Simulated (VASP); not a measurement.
# SrTiO3 (Pm-3m) in VASP: single point with LDA

Aim: the single point of SrTiO3 with LDA.

Everything below comes from runs of VASP 6.6.1. Logs are shortened: lines on timing, memory, paths and dates and some standing lists are left out, and cuts for length are marked.

## (1) The cell of the first run

Symmetry: Pm-3m, No. 221, cubic system. Conventional cell: a = 3.825 Å, b = 3.825 Å, c = 3.825 Å, α = 90.00°, β = 90.00°, γ = 90.00°. Within 3.6 Å of Sr (site symmetry m-3m) lie 12 O at 2.70 Å and 8 Ti at 3.31 Å. Ti (site symmetry m-3m) has 6 O at 1.91 Å within 2.5 Å. Within 2.5 Å of O (site symmetry 4/mmm) lie 2 Ti at 1.91 Å.

## (2) Single point, LDA (11.19 Å³/atom)

INCAR reads:

```
PREC = Accurate
ENCUT = 600
EDIFF = 1E-6
ISMEAR = 0
SIGMA = 0.01
LREAL = F
LASPH = T
NELM = 120
ALGO = Normal
ISIF = 2
LWAVE = F
LCHARG = F
NBANDS = 28
GGA_COMPAT = F
```

KPOINTS reads:

```
Automatic mesh
0
Gamma
  8 8 8
```

POSCAR reads:

```
SrTiO3
1.0
    3.8252837545      0.0000000000      0.0000000000
    0.0000000000      3.8252837545      0.0000000000
    0.0000000000      0.0000000000      3.8252837545
Sr Ti O
1 1 3
Direct
    0.5000000000      0.5000000000      0.5000000000
    0.0000000000      0.0000000000      0.0000000000
    0.5000000000      0.0000000000      0.0000000000
    0.0000000000      0.5000000000      0.0000000000
    0.0000000000      0.0000000000      0.5000000000
```

Potentials or basis: VASP PAW LDA potentials, release 64 (Sr_sv, Ti_sv, O).

Started as:

```bash
$ cat potpaw_LDA.64/Sr_sv/POTCAR potpaw_LDA.64/Ti_sv/POTCAR potpaw_LDA.64/O/POTCAR > POTCAR
$ mpirun -np 1 vasp_std > vasp.out
```

OUTCAR:

```text
PREC = Accurate
   ENCUT = 600
   EDIFF = 1E-6
   ISMEAR = 0
   LREAL = F
   LASPH = T
   NELM = 120
   ISIF = 2

 ion  position               nearest neighbor table
   1  0.500  0.500  0.500-   3 2.70   4 2.70   5 2.70   3 2.70   4 2.70   3 2.70   5 2.70   3 2.70
                             4 2.70   5 2.70   4 2.70   5 2.70   2 3.31   2 3.31   2 3.31   2 3.31
   2  0.000  0.000  0.000-   3 1.91   4 1.91   5 1.91   5 1.91   4 1.91   3 1.91   1 3.31   1 3.31
                             1 3.31   1 3.31   1 3.31   1 3.31   1 3.31   1 3.31
   3  0.500  0.000  0.000-   2 1.91   2 1.91   1 2.70   1 2.70   1 2.70   1 2.70
   4  0.000  0.500  0.000-   2 1.91   2 1.91   1 2.70   1 2.70   1 2.70   1 2.70
   5  0.000  0.000  0.500-   2 1.91   2 1.91   1 2.70   1 2.70   1 2.70   1 2.70

  LATTYP: Found a simple cubic cell.
 ALAT       =     3.8252837545

  Lattice vectors:

 A1 = (   3.8252837545,   0.0000000000,   0.0000000000)
 A2 = (   0.0000000000,   3.8252837545,   0.0000000000)
 A3 = (   0.0000000000,   0.0000000000,   3.8252837545)

Analysis of symmetry for initial positions (statically):
=====================================================================
 Subroutine PRICEL returns:
 Original cell was already a primitive cell.

 Routine SETGRP: Setting up the symmetry group for a
 simple cubic supercell.

 Subroutine GETGRP returns: Found 48 space group operations
 (whereof 48 operations were pure point group operations)
 out of a pool of 48 trial point group operations.

The static configuration has the point symmetry O_h .

Analysis of symmetry for dynamics (positions and initial velocities):
=====================================================================
 Subroutine PRICEL returns:
 Original cell was already a primitive cell.

 Routine SETGRP: Setting up the symmetry group for a
 simple cubic supercell.

 Subroutine GETGRP returns: Found 48 space group operations
 (whereof 48 operations were pure point group operations)
 out of a pool of 48 trial point group operations.

The dynamic configuration has the point symmetry O_h .

 Subroutine INISYM returns: Found 48 space group operations
 (whereof 48 operations are pure point group operations),
 and found     1 'primitive' translations

----------------------------------------------------------------------------------------

                                     Primitive cell

  volume of cell :      55.9746

  direct lattice vectors                    reciprocal lattice vectors
     3.825283755  0.000000000  0.000000000     0.261418515  0.000000000  0.000000000
     0.000000000  3.825283755  0.000000000     0.000000000  0.261418515  0.000000000
     0.000000000  0.000000000  3.825283755     0.000000000  0.000000000  0.261418515

  length of vectors
     3.825283755  3.825283755  3.825283755     0.261418515  0.261418515  0.261418515

  position of ions in fractional coordinates (direct lattice)
     0.500000000  0.500000000  0.500000000
     0.000000000  0.000000000  0.000000000
     0.500000000  0.000000000  0.000000000
     0.000000000  0.500000000  0.000000000
     0.000000000  0.000000000  0.500000000

  ion indices of the primitive-cell ions
   primitive index   ion index
                 1           1
                 2           2
                 3           3
                 4           4
                 5           5

----------------------------------------------------------------------------------------

 KPOINTS: Automatic mesh

Automatic generation of k-mesh.
 Grid dimensions read from file:
 generate k-points for:    8    8    8

 Generating k-lattice:

  Cartesian coordinates                     Fractional coordinates (reciprocal lattice)
     0.032677314  0.000000000  0.000000000     0.125000000  0.000000000  0.000000000
     0.000000000  0.032677314  0.000000000     0.000000000  0.125000000  0.000000000
     0.000000000  0.000000000  0.032677314     0.000000000  0.000000000  0.125000000

  Length of vectors
     0.032677314  0.032677314  0.032677314

  Shift w.r.t. Gamma in fractional coordinates (k-lattice)
     0.000000000  0.000000000  0.000000000

 Subroutine IBZKPT returns following result:
 ===========================================

 Found     35 irreducible k-points:

 Following reciprocal coordinates:
            Coordinates               Weight
  0.000000  0.000000  0.000000      1.000000
  0.125000  0.000000  0.000000      6.000000
  0.250000  0.000000  0.000000      6.000000
  0.375000  0.000000  0.000000      6.000000
  0.500000  0.000000  0.000000      3.000000
  0.125000  0.125000  0.000000     12.000000
[... 16 lines left out ...]
  0.375000  0.375000  0.125000     24.000000
  0.500000  0.375000  0.125000     24.000000
 [... further k-points ...]
   k-points           NKPTS =     35   k-points in BZ     NKDIM =     35   number of bands    NBANDS=     28
   number of dos      NEDOS =    301   number of ions     NIONS =      5
   total plane-waves  NPLWV =  32768
   dimension x,y,z NGX =    32 NGY =   32 NGZ =   32
   dimension x,y,z NGXF=    64 NGYF=   64 NGZF=   64
   ions per type =               1   1   3
   NGX,Y,Z   is equivalent  to a cutoff of  13.91, 13.91, 13.91 a.u.
   NGXF,Y,Z  is equivalent  to a cutoff of  27.81, 27.81, 27.81 a.u.
 SYSTEM =  unknown system
   PREC   = accura    normal or accurate (medium, high low for compatibility)
   ISTART =      0    job   : 0-new  1-cont  2-samecut
   ICHARG =      2    charge: 1-file 2-atom 10-const
   ISPIN  =      1    spin polarized calculation?
   LNONCOLLINEAR =      F non collinear calculations
   LSORBIT =      F    spin-orbit coupling
   LASPH  =      T    aspherical Exc in radial PAW
   ENCUT  =  600.0 eV  44.10 Ry    6.64 a.u.   7.64  7.64  7.64*2*pi/ulx,y,z
   NELM   =    120;   NELMIN=  2; NELMDL= -5     # of ELM steps
   EDIFF  = 0.1E-05   stopping-criterion for ELM
   LREAL  =      F    real-space projection
   EDIFFG = 0.1E-04   stopping-criterion for IOM
   NSW    =      0    number of steps for IOM
   IBRION =     -1    ionic relax: 0-MD 1-quasi-New 2-CG
   NFREE  =      0    steps in history (QN), initial steepest desc. (CG)
   ISIF   =      2    stress and relaxation
   ISYM   =      2    0-nonsym 1-usesym 2-fastsym
   POTIM  = 0.5000    time-step for ionic-motion
   TEBEG  =    0.0;   TEEND  =   0.0 temperature during run
   PSTRESS=    0.0 pullay stress
   NELECT =      40.0000    total number of electrons
   NUPDOWN=      -1.0000    fix difference up-down
   EMIN   =  10.00;   EMAX   =-10.00  energy-range for DOS
   EFERMI =   0.00;   METHOD = LEGACY
   ISMEAR =     0;   SIGMA  =   0.01  broadening in eV -4-tet -1-fermi 0-gaus
   EFERMI_NEDOS =   21; number of points for ismear=-14 and -15
   IALGO  =     38    algorithm
   IMIX   =      4    mixing-type and parameters
     AMIX     =   0.40;   BMIX     =  1.00
     AMIX_MAG =   1.60;   BMIX_MAG =  1.00
  volume/ion in A,a.u.               =      11.19        75.55
  Fermi-wavevector in a.u.,A,eV,Ry     =   1.463630  2.765859 29.146557  2.142211
  Thomas-Fermi vector in A             =   2.579702
   LORBIT       =      0    0 simple, 1 ext, 2 COOP (PROOUT), +10 PAW based schemes
   GGA     = CA    functional components
   LHFCALC =     F    Hartree Fock is set to
   AEXX    =    0.0000 exact exchange contribution
   IVDW    =     0    specifies the selected vdW correction
   LEPSILON=     F    determine dielectric tensor
   LRPA    =     F    only Hartree local field effects (RPA)
 non-spin polarized calculation
 Gauss-broadening in eV      SIGMA  =   0.01
  energy-cutoff  :      600.00
  volume of cell :       55.97
 maximum number of plane-waves:      1888
 NGX is ok and might be reduce to    32

 number of electron      40.0000014 magnetization

 Free energy of the ion-electron system (eV)
  ---------------------------------------------------
  ext. energy  EPLUGINS =         0.00000000
  ---------------------------------------------------
  free energy    TOTEN  =       -44.15404662 eV

  energy without entropy =      -44.15404662  energy(sigma->0) =      -44.15404662

 E-fermi :   4.4634     XC(G=0): -12.1198

 val. band max:        4.4061985621   @ k =   0.5000   0.5000   0.5000
 cond. band min:       6.2591700274   @ k =   0.0000   0.0000   0.0000
 fundamental gap:      1.8529714653
 Fermi energy:         4.4634015340

 k-point     1 :       0.0000    0.0000    0.0000
  band No.  band energies     occupation
      1     -51.0683      2.00000
      2     -27.9118      2.00000
      3     -27.7671      2.00000
      4     -27.7671      2.00000
      5     -27.7671      2.00000
      6     -12.9512      2.00000
[... 20 lines left out ...]
     27       9.7181      0.00000
     28      10.9694      0.00000

 k-point     2 :       0.1250    0.0000    0.0000
  band No.  band energies     occupation
      1     -51.0680      2.00000
      2     -27.9309      2.00000
      3     -27.7665      2.00000
      4     -27.7665      2.00000
      5     -27.7573      2.00000
      6     -12.9673      2.00000
[... 20 lines left out ...]
     27      10.0309      0.00000
     28      11.3541      0.00000

 k-point     3 :       0.2500    0.0000    0.0000
  band No.  band energies     occupation
      1     -51.0672      2.00000
      2     -27.9725      2.00000
      3     -27.7649      2.00000
      4     -27.7649      2.00000
      5     -27.7377      2.00000
      6     -13.0693      2.00000
[... 20 lines left out ...]
     27      10.8265      0.00000
     28      12.3864      0.00000

 k-point     4 :       0.3750    0.0000    0.0000
  band No.  band energies     occupation
      1     -51.0663      2.00000
      2     -28.0110      2.00000
      3     -27.7634      2.00000
      4     -27.7634      2.00000
      5     -27.7209      2.00000
      6     -13.2146      2.00000
[... 578 lines left out ...]
     27      12.7382      0.00000
     28      13.1058      0.00000

 k-point    23 :       0.3750    0.3750    0.1250
  band No.  band energies     occupation
      1     -51.0640      2.00000
      2     -27.9234      2.00000
      3     -27.8475      2.00000
      4     -27.7823      2.00000
      5     -27.7698      2.00000
      6     -12.5295      2.00000
[... 20 lines left out ...]
     27      12.9347      0.00000
     28      13.3010      0.00000

 k-point    24 :       0.5000    0.3750    0.1250
  band No.  band energies     occupation
      1     -51.0637      2.00000
      2     -27.9115      2.00000
      3     -27.8470      2.00000
      4     -27.8002      2.00000
      5     -27.7737      2.00000
      6     -12.4303      2.00000
[... 20 lines left out ...]
     27      13.2242      0.00000
     28      13.4287      0.00000

 [... further k-points ...]

------------------------ aborting loop because EDIFF is reached ----------------------------------------

  FORCE on cell =-STRESS in cart. coord.  units (eV):
  Direction    XX          YY          ZZ          XY          YZ          ZX
  --------------------------------------------------------------------------------------
  -------------------------------------------------------------------------------------
  Total        2.0090112      2.0090112      2.0090112      0.0000000      0.0000000      0.0000000
  in kB       57.5045174     57.5045174     57.5045174      0.0000000      0.0000000      0.0000000
  external PRESSURE =      57.5045174 kB  Pullay stress =       0.0000000 kB

 VOLUME and BASIS-vectors are now :
 -----------------------------------------------------------------------------
  energy-cutoff  :      600.00
  volume of cell :       55.97
      direct lattice vectors                 reciprocal lattice vectors
     3.825283755  0.000000000  0.000000000     0.261418515  0.000000000  0.000000000
     0.000000000  3.825283755  0.000000000     0.000000000  0.261418515  0.000000000
     0.000000000  0.000000000  3.825283755     0.000000000  0.000000000  0.261418515

 POSITION                                       TOTAL-FORCE (eV/Angst)
 -----------------------------------------------------------------------------------
      1.91264      1.91264      1.91264         0.000000      0.000000      0.000000
      0.00000      0.00000      0.00000         0.000000      0.000000      0.000000
      1.91264      0.00000      0.00000         0.000000      0.000000      0.000000
      0.00000      1.91264      0.00000         0.000000      0.000000      0.000000
      0.00000      0.00000      1.91264         0.000000      0.000000      0.000000
 -----------------------------------------------------------------------------------
    total drift:                                0.000000      0.000000     -0.000000

  FREE ENERGIE OF THE ION-ELECTRON SYSTEM (eV)
  ---------------------------------------------------
  free  energy   TOTEN  =       -44.1540466165 eV

  energy  without entropy=      -44.1540466165  energy(sigma->0) =      -44.15404662
```

Wall time 53 s (1 thread of Intel Xeon 8481C, shared host); peak memory 0.2 GiB.

What came out:

```
Free energy            : -44.1540 eV
Pressure               : 5.8 GPa
Band gap on the k mesh : 1.85 eV (least direct gap 2.17 eV)
```

Caveat: the cell stands under pressure. A k mesh can miss the band edges.
